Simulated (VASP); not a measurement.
# Ag (I4/mmm) in VASP: a series of runs, part 2 of 2

VASP 6.6.1. The steps go on from the part before.

### Step 4. Single point, r2SCAN (strain +0.1500 x Voigt [0, 0, 1, 0, 0, 0])

File POSCAR:

```
Ag
1.0
   -1.6556540000      1.6556540000      1.9040021000
    1.6556540000     -1.6556540000      1.9040021000
    1.6556540000      1.6556540000     -1.9040021000
Ag
1
Direct
    0.0000000000      0.0000000000      0.0000000000
```

File INCAR.step1:

```
  PREC = Accurate
  ENCUT = 520
  ISMEAR = 0
  SIGMA = 0.15
  LREAL = F
  LASPH = T
  NELM = 80
  NBANDS = 12
  GGA = PE
  ALGO = Normal
  EDIFF = 1E-4
  LWAVE = T
  LCHARG = F
```

File INCAR.step2:

```
  PREC = Accurate
  ENCUT = 520
  EDIFF = 1E-6
  ISMEAR = 0
  SIGMA = 0.15
  LREAL = F
  LASPH = T
  NELM = 80
  ALGO = Normal
  ISIF = 2
  LWAVE = F
  LCHARG = F
  METAGGA = R2SCAN
  LMIXTAU = T
  NBANDS = 12
  ISTART = 1
```

File KPOINTS:

```
Automatic mesh
0
Gamma
  20 20 20
```

Potentials or basis: VASP PAW PBE potentials, release 64 (Ag).

The run is started by

```sh
$ cat potpaw_PBE.64/Ag/POTCAR > POTCAR
$ cp INCAR.step1 INCAR
$ mpirun -np 1 vasp_std > vasp.out
$ cp INCAR.step2 INCAR
$ mpirun -np 1 vasp_std > vasp.out
```

OUTCAR:

```text
PREC = Accurate
   ENCUT = 520
   EDIFF = 1E-6
   ISMEAR = 0
   LREAL = F
   LASPH = T
   NELM = 80
   ISIF = 2
   METAGGA = R2SCAN
   ISTART = 1

 ion  position               nearest neighbor table
   1  0.000  0.000  0.000-

  LATTYP: Found a body centered tetragonal cell.
 ALAT       =     3.3113080000
 C/A-ratio  =     1.1500000000

  Lattice vectors:

 A1 = (  -1.6556540000,   1.6556540000,   1.9040021000)
 A2 = (   1.6556540000,  -1.6556540000,   1.9040021000)
 A3 = (   1.6556540000,   1.6556540000,  -1.9040021000)

Analysis of symmetry for initial positions (statically):
=====================================================================
 Subroutine PRICEL returns:
 Original cell was already a primitive cell.

 Routine SETGRP: Setting up the symmetry group for a
 body centered tetragonal supercell.

 Subroutine GETGRP returns: Found 16 space group operations
 (whereof 16 operations were pure point group operations)
 out of a pool of 16 trial point group operations.

The static configuration has the point symmetry D_4h.

Analysis of symmetry for dynamics (positions and initial velocities):
=====================================================================
 Subroutine PRICEL returns:
 Original cell was already a primitive cell.

 Routine SETGRP: Setting up the symmetry group for a
 body centered tetragonal supercell.

 Subroutine GETGRP returns: Found 16 space group operations
 (whereof 16 operations were pure point group operations)
 out of a pool of 16 trial point group operations.

The dynamic configuration has the point symmetry D_4h.

 Subroutine INISYM returns: Found 16 space group operations
 (whereof 16 operations are pure point group operations),
 and found     1 'primitive' translations

----------------------------------------------------------------------------------------

                                     Primitive cell
[... 114 lines left out ...]
   METAGGA = R2SCAN    functional components
   LHFCALC =     F    Hartree Fock is set to
   AEXX    =    0.0000 exact exchange contribution
   IVDW    =     0    specifies the selected vdW correction
   LEPSILON=     F    determine dielectric tensor
   LRPA    =     F    only Hartree local field effects (RPA)
 non-spin polarized calculation
 Gauss-broadening in eV      SIGMA  =   0.15
  energy-cutoff  :      520.00
  volume of cell :       20.88
 maximum number of plane-waves:       583
   NGX = 11   NGY = 11   NGZ = 11

 number of electron      10.9999999 magnetization

 Free energy of the ion-electron system (eV)
  ---------------------------------------------------
  ext. energy  EPLUGINS =         0.00000000
  ---------------------------------------------------
  free energy    TOTEN  =       -21.19087440 eV

  energy without entropy =      -21.18809170  energy(sigma->0) =      -21.18948305

 E-fermi :   5.9804     XC(G=0): -11.6213

 val. band max:        5.9744361050   @ k =   0.4000   0.0500   0.0500
 cond. band min:       5.9969443721   @ k =  -0.3000  -0.3500   0.2000
 fundamental gap:      0.0225082671
 Fermi energy:         5.9804367294

 k-point     1 :       0.0000    0.0000    0.0000
  band No.  band energies     occupation
      1      -0.5983      2.00000
      2       1.2629      2.00000
      3       1.2629      2.00000
      4       1.6616      2.00000
      5       2.0067      2.00000
      6       2.4180      2.00000
      7      22.5736      0.00000
      8      24.1319      0.00000
      9      24.1319      0.00000
     10      25.6716      0.00000
     11      28.3796      0.00000
     12      28.8417      0.00000
[... 331 lines left out ...]
 k-point    24 :      -0.3500    0.0500   -0.0000
  band No.  band energies     occupation
      1       0.5185      2.00000
      2       1.1231      2.00000
      3       1.9401      2.00000
      4       2.2837      2.00000
      5       2.4665      2.00000
      6       3.2828      2.00000
      7      13.3974      0.00000
      8      20.5264      0.00000
      9      21.2911      0.00000
     10      24.8673      0.00000
     11      25.6053      0.00000
     12      26.6275      0.00000

 [... further k-points ...]

------------------------ aborting loop because EDIFF is reached ----------------------------------------

  FORCE on cell =-STRESS in cart. coord.  units (eV):
  Direction    XX          YY          ZZ          XY          YZ          ZX
  --------------------------------------------------------------------------------------
  -------------------------------------------------------------------------------------
  Total       -1.4696163     -1.4696163     -1.3537195      0.0000000     -0.0000000      0.0000000
  in kB     -112.7841240   -112.7841240   -103.8897471      0.0000000     -0.0000000      0.0000000
  external PRESSURE =    -109.8193317 kB  Pullay stress =       0.0000000 kB

 VOLUME and BASIS-vectors are now :
 -----------------------------------------------------------------------------
  energy-cutoff  :      520.00
  volume of cell :       20.88
      direct lattice vectors                 reciprocal lattice vectors
    -1.655654000  1.655654000  1.904002100     0.000000000  0.301995465  0.262604752
     1.655654000 -1.655654000  1.904002100     0.301995465  0.000000000  0.262604752
     1.655654000  1.655654000 -1.904002100     0.301995465  0.301995465  0.000000000

 POSITION                                       TOTAL-FORCE (eV/Angst)
 -----------------------------------------------------------------------------------
      0.00000      0.00000      0.00000         0.000000      0.000000      0.000000
 -----------------------------------------------------------------------------------
    total drift:                               -0.000000      0.000000      0.000000

  FREE ENERGIE OF THE ION-ELECTRON SYSTEM (eV)
  ---------------------------------------------------
  free  energy   TOTEN  =       -21.1908743978 eV

  energy  without entropy=      -21.1880917013  energy(sigma->0) =      -21.18948305
```

OSZICAR.step1:

```text
N       E                     dE             d eps       ncg     rms          rms(c)
DAV:   1     0.508696377323E+02    0.50870E+02   -0.53117E+03 15608   0.801E+02
DAV:   2    -0.200016643937E+01   -0.52870E+02   -0.49829E+02 17744   0.184E+02
DAV:   3    -0.278282692780E+01   -0.78266E+00   -0.78217E+00 18156   0.242E+01
DAV:   4    -0.278535859894E+01   -0.25317E-02   -0.25316E-02 17344   0.143E+00
DAV:   5    -0.278538222753E+01   -0.23629E-04   -0.23628E-04 17488   0.127E-01    0.317E+00
DAV:   6    -0.260603747269E+01    0.17934E+00   -0.81325E-01 16712   0.779E+00    0.228E+00
DAV:   7    -0.260354447713E+01    0.24930E-02   -0.32122E-03 16908   0.601E-01    0.134E+00
DAV:   8    -0.260238555038E+01    0.11589E-02   -0.77785E-04 17008   0.243E-01    0.440E-02
DAV:   9    -0.260240141180E+01   -0.15861E-04   -0.10631E-05  8720   0.278E-02
   1 F= -.26024014E+01 E0= -.26008778E+01  d E =-.304726E-02
```

Run time: 2.1 min. Hardware: 1 thread of Intel Xeon 6975P-C (Granite Rapids), shared host; peak memory 0.27 GiB.

What came out:

| Item | Value |
| --- | --- |
| Free energy | -21.1909 eV |
| Pressure | -11.0 GPa |
| Band gap on the k mesh | zero (an odd number of electrons rules out a gap without spin polarisation) |

Stress tensor (GPa, compression positive):
```
-11.28   0.00   0.00
  0.00 -11.28   0.00
  0.00   0.00 -10.39
```

Levels at points of the mesh, in eV from the Fermi level:
```csv
k point,band 2,band 3,band 4,band 5,band 6,band 7,band 8,band 9,band 10,band 11
"(0.00, 0.00, 0.00)",-4.72,-4.72,-4.32,-3.97,-3.56,16.59,18.15,18.15,19.69,22.40
"(0.50, 0.00, 0.00)",-4.98,-4.07,-3.50,-3.04,0.25,2.81,13.83,14.27,18.98,20.00
"(0.50, 0.50, 0.00)",-5.47,-3.44,-3.43,-2.94,0.95,4.01,11.53,11.55,16.74,17.04
"(0.50, 0.50, 0.50)",-5.61,-3.23,-3.09,-3.09,4.35,7.86,7.86,8.74,12.89,13.35
```

Caveat: the cell differs from its parent crystal (strain +0.1500 x Voigt [0, 0, 1, 0, 0, 0]); the cell stands under tension; the PAW data sets were made with another functional, which shifts forces and pressure a little.

### Step 5. Overview

```csv
cell,gap on the mesh (eV),pressure (GPa)
"a = 2.979 Å, angles 112.5, 112.5, 103.6°, 1 atom",none,-9.8
"a = 2.998 Å, angles 113.0, 113.0, 102.7°, 1 atom",none,-10.4
"a = 3.018 Å, angles 113.5, 113.5, 101.8°, 1 atom",none,-11.0
```

Alike in all rows: task single point; level r2SCAN; potentials or basis VASP PAW PBE potentials, release 64 (Ag); no spin polarisation; k mesh 20 × 20 × 20; cutoff (eV) 520; smearing gaussian 0.15 eV.

Caveats: the cell stands under tension; the PAW data sets were made with another functional, which shifts forces and pressure a little.

Total energies depend on the potentials used, so only differences within one code and one set of settings carry meaning.

The gap in the log of VASP goes by the Fermi energy; the results here count the filled bands.